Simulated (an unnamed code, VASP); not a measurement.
**AlNi in VASP and in the unnamed code**

POSCAR

```
AlNi
1.0
    2.0162417600     -2.0313177560      0.0000000000
    2.0162417600      2.0313177560      0.0000000000
    0.0000000000      0.0000000000      3.0994300413
Al Ni
1 1
Direct
    0.0000000000      0.0000000000      0.0000000000
    0.5000000000      0.5000000000      0.5000000000
```

The input INCAR.step1:

```
ALGO     = Normal         # electronic algorithm
EDIFF    = 1E-4           # SCF threshold, eV
ENCUT    = 520            # plane-wave cutoff, eV
GGA      = PE             # functional
ISMEAR   = 0              # smearing method
LASPH    = True           # aspherical terms in the spheres
LCHARG   = False          # write CHGCAR
LREAL    = False          # projectors in reciprocal space
LWAVE    = True           # write WAVECAR
NBANDS   = 14             # bands
NELM     = 60             # most SCF steps
PREC     = Accurate       # precision mode
SIGMA    = 0.15           # smearing width, eV
```

Contents of INCAR.step2:

```
ALGO     = Normal         # electronic algorithm
EDIFF    = 1E-7           # SCF threshold, eV
ENCUT    = 520            # plane-wave cutoff, eV
ISIF     = 2              # what is computed and relaxed
ISMEAR   = 0              # smearing method
ISTART   = 1            
LASPH    = True           # aspherical terms in the spheres
LCHARG   = False          # write CHGCAR
LMIXTAU  = True         
LREAL    = False          # projectors in reciprocal space
LWAVE    = False          # write WAVECAR
METAGGA  = R2SCAN         # meta-GGA
NBANDS   = 14             # bands
NELM     = 60             # most SCF steps
PREC     = Accurate       # precision mode
SIGMA    = 0.15           # smearing width, eV
```

KPOINTS

```
k-points
0
Gamma
  18 18 16
```

Input for the unnamed code:

```yaml
crystal:
  lattice:
    - [2.01624176, -2.031317756, 0.0]
    - [2.01624176, 2.031317756, 0.0]
    - [0.0, 0.0, 3.0994300413]
  atoms:
    - { symbol: Al, position: [0.0, 0.0, 0.0] }
    - { symbol: Ni, position: [0.5, 0.5, 0.5] }
basis:
  ecutwfc: 500
kpoints:
  mp_grid: { grid: [18, 18, 16] }
hamiltonian:
  xc: r2scan
scf:
  occupations: { method: gaussian, width: 0.15 }
output:
  forces: true
  stress: true
  eigenvalues: true
```

Change from the starting cell: strain +0.0400 x Voigt [1, 1, 0, 0, 0, 0], atoms carried along.

Alike in both runs: task single point; functional r2SCAN; k mesh 18 × 18 × 16; occupations gaussian, width 0.15 eV; no spin polarisation.

```csv
,VASP,unnamed code
version,VASP 6.6.1,unnamed code
potentials or method,"VASP PAW PBE potentials, release 64 (Al, Ni)","scalar-relativistic, plane waves, PAW"
plane-wave cutoff (eV),520,500
valence electrons in the cell,13,21
```

|  | VASP | unnamed code | unnamed code less VASP |
| --- | --- | --- | --- |
| gap on the k mesh at the Fermi level (eV) | none | none | - |
| pressure (GPa) | -11.6 | -11.4 | +0.16 |
| traceless stress, the component that is largest in VASP (GPa) | -2.84 | -2.74 | +0.105 |

VASP's potentials were made for PBE, not for r2SCAN. A gap of «none» marks a metal or a gap that the smearing closes. VASP's potentials hold 13 valence electrons a cell and the unnamed code's 21, so a difference there can come from the potentials and not from the codes.

Cost of the runs:

- unnamed code: 83 s of wall time on 1 thread of an Intel Xeon at 2.5 GHz (Skylake/Cascade Lake), started by `dft run input.yaml --threads 1 --pin off --max-ram 2560MiB --backend cpu --events-out ev --progress --plain --runs-dir out`.

Each run was timed once on a shared host, so it is rough. A run may also have computed things that aren't shown. The unnamed code was a development build. These times show the scale of the cost.
